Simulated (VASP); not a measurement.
Set up this calculation in VASP 6.6.1, as the native input.

```yaml
Task: single point
Functional: LDA
Potentials_or_basis: VASP PAW LDA potentials, release 64 (K_sv, Pd)
Cutoff: 500 eV
k_mesh: 4 × 4 × 4
Occupations: fermi-dirac, width 0.1 eV
Spin: no spin polarisation
Dipole_correction: no
Further_INCAR_settings: ALGO = Normal; EDIFF = 1e-06; NBANDS = 26
```

The structure of K3Pd lies in POSCAR:

```
K3Pd
1.0
    5.4450130000      0.0000000000      0.0000000000
    0.0000000000      5.4450130000      0.0000000000
    0.0000000000      0.0000000000      5.4450130000
K Pd
3 1
Direct
    0.5000000000      0.5000000000      0.0000000000
    0.5000000000      0.0000000000      0.5000000000
    0.0000000000      0.5000000000      0.5000000000
    0.0000000000      0.0000000000      0.0000000000
```

The input as run:

INCAR

```
SYSTEM = K3Pd
  PREC = Accurate
  ENCUT = 500
  EDIFF = 1E-6
  ISMEAR = -1
  SIGMA = 0.1
  LREAL = .FALSE.
  LASPH = .TRUE.
  NELM = 120
  ALGO = Normal
  ISIF = 2
  LWAVE = .FALSE.
  LCHARG = .FALSE.
  GGA = CA
  NBANDS = 26
  GGA_COMPAT = .FALSE.
```

KPOINTS

```
Automatic mesh
0
G
  4 4 4
  0 0 0
```

Potentials or basis: VASP PAW LDA potentials, release 64 (K_sv, Pd).

Command:

```sh
$ cat potpaw_LDA.64/K_sv/POTCAR potpaw_LDA.64/Pd/POTCAR > POTCAR
$ mpirun -np 1 vasp_std > vasp.out
```

It gave:

```yaml
Pressure: -1.7 GPa
Band_gap_on_the_k_mesh: zero (an odd number of electrons rules out a gap without spin polarisation)
```

Run time: 33 s on 1 thread of Intel(R) Xeon(R) Processor (Emerald Rapids) (shared host), peak memory 0.21 GiB.
